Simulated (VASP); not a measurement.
# InP (Imm2) in VASP: relaxation of the atoms with LDA

Aim: the relaxation of the atoms of InP with LDA.

Program: VASP 6.6.1. These are calculated values, not measurements. Logs are shortened: lines on timing, memory, paths and dates and some standing lists are left out, and cuts for length are marked.

## Step 1: The cell of the first run

The structure is orthorhombic, space group Imm2 (No. 44). The conventional cell has a = 4.079 Å, b = 4.145 Å, c = 5.769 Å, α = 90.00°, β = 90.00°, γ = 90.00°. Within 3.3 Å of In (site symmetry mm2) lie 4 P at 2.50 to 2.53 Å. Within 3.3 Å of P (site symmetry mm2) lie 4 In at 2.50 to 2.53 Å.

## Step 2: Relaxation of the atoms, LDA (strained cell)

Input file INCAR:

```
SYSTEM = InP
ALGO = Normal ; EDIFF = 1E-7
EDIFFG = -0.002 ; ENCUT = 450
GGA = CA ; GGA_COMPAT = .False.
IBRION = 2 ; ISIF = 2
ISMEAR = 0 ; LASPH = .True.
LCHARG = .False. ; LREAL = .False.
LWAVE = .False. ; NELM = 120
NELMIN = 4 ; NSW = 60
PREC = Accurate ; SIGMA = 0.02
```

Input file KPOINTS:

```
k-points
0
Gamma
  10 10 10
  0 0 0
```

Input file POSCAR:

```
InP
1.0
    0.0233088402      2.9077778195      2.8844689793
    2.9077778195      0.0233088402      2.8844689793
    2.9310866598      2.9310866598      0.0000000000
In P
1 1
Direct
    0.0000000000      0.0000000000      0.0000000000
    0.2500000000      0.2500000000      0.2500000000
```

Potentials or basis: VASP PAW LDA potentials, release 64 (In_d, P).

Started as:

```bash
$ cat potpaw_LDA.64/In_d/POTCAR potpaw_LDA.64/P/POTCAR > POTCAR
$ mpirun -np 1 vasp_std > vasp.out
```

OUTCAR:

```text
SYSTEM = InP
   EDIFF = 1E-7
   EDIFFG = -0.002
   ENCUT = 450
   GGA = CA
   IBRION = 2
   ISIF = 2
   ISMEAR = 0
   LASPH = .True.
   LREAL = .False.
   NELM = 120
   NELMIN = 4
   NSW = 60
   PREC = Accurate

 ion  position               nearest neighbor table
   1  0.000  0.000  0.000-   2 2.50   2 2.50   2 2.53   2 2.53
   2  0.250  0.250  0.250-   1 2.50   1 2.50   1 2.53   1 2.53

  LATTYP: Found a body centered orthorhombic cell.
 ALAT       =     4.0792551508
 B/A-ratio  =     1.0161616162
 C/A-ratio  =     1.4142135624

  Lattice vectors:

 A1 = (   2.9077778196,   0.0233088403,  -2.8844689793)
 A2 = (  -2.9077778195,  -0.0233088402,  -2.8844689793)
 A3 = (   0.0233088402,   2.9077778195,   2.8844689793)

Analysis of symmetry for initial positions (statically):
=====================================================================
 Subroutine PRICEL returns:
 Original cell was already a primitive cell.

 Routine SETGRP: Setting up the symmetry group for a
 body centered orthorhombic supercell.

 Subroutine GETGRP returns: Found  4 space group operations
 (whereof  4 operations were pure point group operations)
 out of a pool of  8 trial point group operations.

The static configuration has the point symmetry C_2v.

Analysis of symmetry for dynamics (positions and initial velocities):
=====================================================================
 Subroutine PRICEL returns:
 Original cell was already a primitive cell.

 Routine SETGRP: Setting up the symmetry group for a
 body centered orthorhombic supercell.

 Subroutine GETGRP returns: Found  4 space group operations
 (whereof  4 operations were pure point group operations)
 out of a pool of  8 trial point group operations.

The dynamic configuration has the point symmetry C_2v.

 Subroutine INISYM returns: Found  4 space group operations
 (whereof  4 operations are pure point group operations),
 and found     1 'primitive' translations

----------------------------------------------------------------------------------------

                                     Primitive cell

  volume of cell :      48.7742

  direct lattice vectors                    reciprocal lattice vectors
     0.023308840  2.907777820  2.884468979    -0.173342131  0.173342131  0.173342131
     2.907777820  0.023308840  2.884468979     0.173342131 -0.173342131  0.173342131
     2.931086660  2.931086660  0.000000000     0.170585199  0.170585199 -0.173342131

  length of vectors
     4.095836476  4.095836476  4.145182507     0.300237378  0.300237378  0.297062476

  position of ions in fractional coordinates (direct lattice)
     0.000000000  0.000000000  0.000000000
[... 103 lines left out ...]
   GGA     = CA    functional components
   LHFCALC =     F    Hartree Fock is set to
   AEXX    =    0.0000 exact exchange contribution
   IVDW    =     0    specifies the selected vdW correction
   LEPSILON=     F    determine dielectric tensor
   LRPA    =     F    only Hartree local field effects (RPA)
 conjugate gradient relaxation of ions
 non-spin polarized calculation
 Gauss-broadening in eV      SIGMA  =   0.02
  energy-cutoff  :      450.00
  volume of cell :       48.77
 maximum number of plane-waves:      1068
   NGX = 15   NGY = 15   NGZ = 15

--------------------------------------- Ionic step        1  -------------------------------------------

 number of electron      18.0000006 magnetization

 Free energy of the ion-electron system (eV)
  ---------------------------------------------------
  ext. energy  EPLUGINS =         0.00000000
  ---------------------------------------------------
  free energy    TOTEN  =        -9.66855501 eV

  energy without entropy =       -9.66855501  energy(sigma->0) =       -9.66855501

------------------------ aborting loop because EDIFF is reached ----------------------------------------

  FORCE on cell =-STRESS in cart. coord.  units (eV):
  Direction    XX          YY          ZZ          XY          YZ          ZX
  --------------------------------------------------------------------------------------
  -------------------------------------------------------------------------------------
  Total        0.3015498      0.3015498      0.4037243     -0.3719410     -0.0000000     -0.0000000
  in kB        9.9055655      9.9055655     13.2618809    -12.2178350     -0.0000000     -0.0000000
  external PRESSURE =      11.0243373 kB  Pullay stress =       0.0000000 kB
[... 59 lines left out ...]
--------------------------------------- Ionic step        3  -------------------------------------------

 number of electron      18.0000006 magnetization

 Free energy of the ion-electron system (eV)
  ---------------------------------------------------
  ext. energy  EPLUGINS =         0.00000000
  ---------------------------------------------------
  free energy    TOTEN  =        -9.66975788 eV

  energy without entropy =       -9.66975788  energy(sigma->0) =       -9.66975788

 E-fermi :   5.5270     XC(G=0):  -9.7474

 val. band max:        5.4054095285   @ k =   0.0000   0.0000   0.0000
 cond. band min:       6.0385809713   @ k =   0.0000   0.0000   0.0000
 fundamental gap:      0.6331714427
 Fermi energy:         5.5269800522

 k-point     1 :       0.0000    0.0000    0.0000
  band No.  band energies     occupation
      1      -8.8959      2.00000
      2      -8.8957      2.00000
      3      -8.8927      2.00000
      4      -8.7236      2.00000
      5      -8.7233      2.00000
      6      -6.4037      2.00000
      7       5.2948      2.00000
      8       5.3859      2.00000
      9       5.4054      2.00000
     10       6.0386      0.00000
     11       9.2428      0.00000
     12       9.3220      0.00000
     13       9.4172      0.00000
[... 354 lines left out ...]
  band No.  band energies     occupation
      1      -9.0613      2.00000
      2      -8.8111      2.00000
      3      -8.8028      2.00000
      4      -8.7664      2.00000
      5      -8.6922      2.00000
      6      -4.6057      2.00000
      7       0.4987      2.00000
      8       3.0732      2.00000
      9       3.2037      2.00000
     10       7.3254      0.00000
     11       8.3572      0.00000
     12      12.1930      0.00000
     13      12.8274      0.00000

 [... further k-points ...]

------------------------ aborting loop because EDIFF is reached ----------------------------------------

  FORCE on cell =-STRESS in cart. coord.  units (eV):
  Direction    XX          YY          ZZ          XY          YZ          ZX
  --------------------------------------------------------------------------------------
  -------------------------------------------------------------------------------------
  Total        0.2977884      0.2977884      0.3995807     -0.2222946     -0.0000000     -0.0000000
  in kB        9.7820061      9.7820061     13.1257676     -7.3021227     -0.0000000     -0.0000000
  external PRESSURE =      10.8965933 kB  Pullay stress =       0.0000000 kB
[... 17 lines left out ...]
  FREE ENERGIE OF THE ION-ELECTRON SYSTEM (eV)
  ---------------------------------------------------
  free  energy   TOTEN  =        -9.6697578804 eV

  energy  without entropy=       -9.6697578804  energy(sigma->0) =       -9.66975788

 reached required accuracy - stopping structural energy minimisation
```

OSZICAR:

```text
N       E                     dE             d eps       ncg     rms          rms(c)
DAV:   1     0.107745680855E+03    0.10775E+03   -0.79786E+03  4474   0.141E+03
DAV:   2    -0.211597439238E+01   -0.10986E+03   -0.10637E+03  4621   0.315E+02
DAV:   3    -0.989908240875E+01   -0.77831E+01   -0.77204E+01  5809   0.902E+01
[... 19 lines left out ...]
       N       E                     dE             d eps       ncg     rms          rms(c)
DAV:   1    -0.966972605376E+01   -0.69418E-05   -0.13202E-02  5366   0.823E-01    0.300E-02
DAV:   2    -0.966975799545E+01   -0.31942E-04   -0.33129E-04  6075   0.196E-01    0.691E-03
DAV:   3    -0.966975801249E+01   -0.17038E-07   -0.50225E-06  6538   0.209E-02    0.658E-03
DAV:   4    -0.966975787383E+01    0.13866E-06   -0.53466E-07  5094   0.794E-03    0.201E-03
DAV:   5    -0.966975788044E+01   -0.66100E-08   -0.10072E-07  3282   0.277E-03
   3 F= -.96697579E+01 E0= -.96697579E+01  d E =-.120287E-02
```

CONTCAR:

```text
InP
   1.00000000000000
     0.0233088402000000    2.9077778195000001    2.8844689792999998
     2.9077778195000001    0.0233088402000000    2.8844689792999998
     2.9310866598000000    2.9310866598000000    0.0000000000000000
  In              P
     1     1
Direct
     0.0014539966487614    0.0014539966487614    0.9985460033512386
     0.2485460033512386    0.2485460033512386    0.2514539966487614

  0.00000000E+00  0.00000000E+00  0.00000000E+00
  0.00000000E+00  0.00000000E+00  0.00000000E+00
```

It took 2 min on 1 thread of Intel Xeon 8259CL, shared host; peak memory 0.22 GiB.

Results:

* Free energy: -9.6698 eV
* Energy gained by relaxing: 0.6 meV/atom
* Ionic steps: 3
* Pressure after relaxing: 1.1 GPa
* Band gap on the k mesh: 0.63 eV

Stress tensor (GPa, compression positive):
```
 0.98 -0.73  0.00
-0.73  0.98  0.00
 0.00  0.00  1.31
```

Step by step:
```csv
step,energy change (eV),largest force (eV/Å),pressure (GPa)
1,0.0000,0.1430,1.10
2,-0.0012,0.0254,1.09
3,-0.0012,0.0003,1.09
```

Final structure:
```yaml
crystal:
  lattice:
    - [0.02331, 2.90778, 2.88447]
    - [2.90778, 0.02331, 2.88447]
    - [2.93109, 2.93109, 0.00000]
  atoms:
    - { symbol: In, position: [0.00145, 0.00145, 0.99855] }
    - { symbol: P, position: [0.24855, 0.24855, 0.25145] }
```

Levels at points of the mesh, in eV from the valence-band top:
| k point | band 5 | band 6 | band 7 | band 8 | band 9 | band 10 | band 11 | band 12 | band 13 |
| --- | --- | --- | --- | --- | --- | --- | --- | --- | --- |
| (0.00, 0.00, 0.00) | -14.13 | -11.81 | -0.11 | -0.02 | 0.00 | 0.63 | 3.84 | 3.92 | 4.01 |
| (0.50, 0.00, 0.00) | -14.11 | -9.92 | -6.02 | -1.17 | -1.06 | 1.28 | 4.58 | 4.67 | 6.90 |
| (0.50, 0.50, 0.00) | -14.09 | -9.22 | -6.01 | -2.63 | -2.45 | 1.44 | 2.06 | 9.20 | 9.60 |
| (0.00, 0.00, 0.50) | -14.11 | -9.98 | -6.07 | -1.05 | -1.04 | 1.43 | 4.69 | 4.72 | 6.92 |
| (0.50, 0.00, 0.50) | -14.09 | -9.25 | -6.06 | -2.50 | -2.49 | 1.52 | 2.10 | 9.08 | 9.61 |

Caveat: the cell differs from its parent crystal (strained cell); semilocal functionals underestimate gaps, and a narrow one can read as zero; spin-orbit coupling is left out, which moves the levels of the heavy elements.
